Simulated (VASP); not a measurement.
Runs of VASP 6.6.1 on GaSb. It takes space group F-43m (No. 216, cubic). The conventional cell has a = 6.118 Å, b = 6.118 Å, c = 6.118 Å, α = 90.00°, β = 90.00°, γ = 90.00°. Ga (site symmetry -43m) has 4 Sb at 2.65 Å within 3.5 Å. Sb (site symmetry -43m) has 4 Ga at 2.65 Å within 3.5 Å. 

| k mesh | gap on the mesh (eV) | pressure (GPa) |
| --- | --- | --- |
| 16 × 16 × 16 | 0.04 | 2.4 |
| 4 × 4 × 4 | (a) | 3.0 |
| 8 × 8 × 8 | 0.04 | 2.4 |
| 10 × 10 × 10 | 0.04 | 2.4 |

Alike in all rows: task single point; level PBE; potentials or basis VASP PAW PBE potentials, release 64 (Ga_d, Sb); no spin polarisation; cell as given; cutoff (eV) 500; smearing gaussian 0.1 eV.

Fill in the values left out.

(a) 0.03.

Caveats: some runs use coarse meshes; semilocal functionals underestimate gaps, and a narrow one can read as zero; spin-orbit coupling is left out, which moves the levels of the heavy elements; the smearing spreads over this small gap (at least some runs).

A k mesh can miss the band edges, and the runs leave out spin-orbit coupling on Ga, Sb.

Run times: 4 timed runs behind this (PBE single point; inputs of 2 atoms) took 8.1 to 28 s of wall time each, on one MPI rank of Intel Xeon (Emerald Rapids) or Intel Xeon 8481C. Launch command: `mpirun -np 1 vasp_std > vasp.out`. The hosts were shared, so the times are rough.
